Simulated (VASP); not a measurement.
Wanted: the native input for a VASP 6.6.1 run.

| Property | Result |
| --- | --- |
| Task | single point |
| Functional | PBE |
| Potentials or basis | VASP PAW PBE potentials, release 64 (As, Zr_sv, Be) |
| Cutoff | 600 eV |
| k mesh | 5 × 5 × 3 |
| Occupations | methfessel-paxton, width 0.01 eV |
| Spin | no spin polarisation |
| Dipole correction | no |
| Further INCAR settings | ALGO = Normal; EDIFF = 1e-06; NBANDS = 28 |

The structure of ZrBeAs lies in POSCAR:

```
ZrBeAs
1.0
    3.8819914000     -0.0116829300     -0.0168226600
   -0.0116829300      3.8946603200     -0.0246957600
   -0.0279062300     -0.0409657800      6.4769218000
As Zr Be
2 2 2
Direct
    0.9954530000      0.4990560000      0.7753720000
    0.4809810000      0.0027540000      0.2131060000
    0.9785060000      0.5065810000      0.3581020000
    0.5002400000      0.0028720000      0.6406100000
    0.9969560000      0.9944740000      0.0085250000
    0.4912620000      0.4954330000      0.0028100000
```

The input as run:

INCAR

```
ALGO = Normal
EDIFF = 1E-6
ENCUT = 600
GGA = PE
GGA_COMPAT = F
ISIF = 2
ISMEAR = 1
LASPH = T
LCHARG = F
LREAL = F
LWAVE = F
NBANDS = 28
NELM = 120
PREC = Accurate
SIGMA = 0.01
```

KPOINTS

```
k-points
0
Gamma
  5 5 3
```

Potentials or basis: VASP PAW PBE potentials, release 64 (As, Zr_sv, Be).

Launch:

```bash
$ cat potpaw_PBE.64/As/POTCAR potpaw_PBE.64/Zr_sv/POTCAR potpaw_PBE.64/Be/POTCAR > POTCAR
$ mpirun -np 1 vasp_std > vasp.out
```

It gave:

| Item | Value |
| --- | --- |
| Pressure | -5.4 GPa |
| Largest force | 1.308 eV/Å |
| Band gap on the k mesh | zero (bands 19 and 20 overlap by 1.07 eV) |

Caveat: the stress differs along the axes, from -10 to 3 GPa; forces of over 1 eV/Å act on the atoms, so gaps and moduli don't describe the material at rest.

It took 2 min on 1 thread of Intel(R) Xeon(R) Processor (Emerald Rapids), on a shared host, peak memory 0.3 GiB.
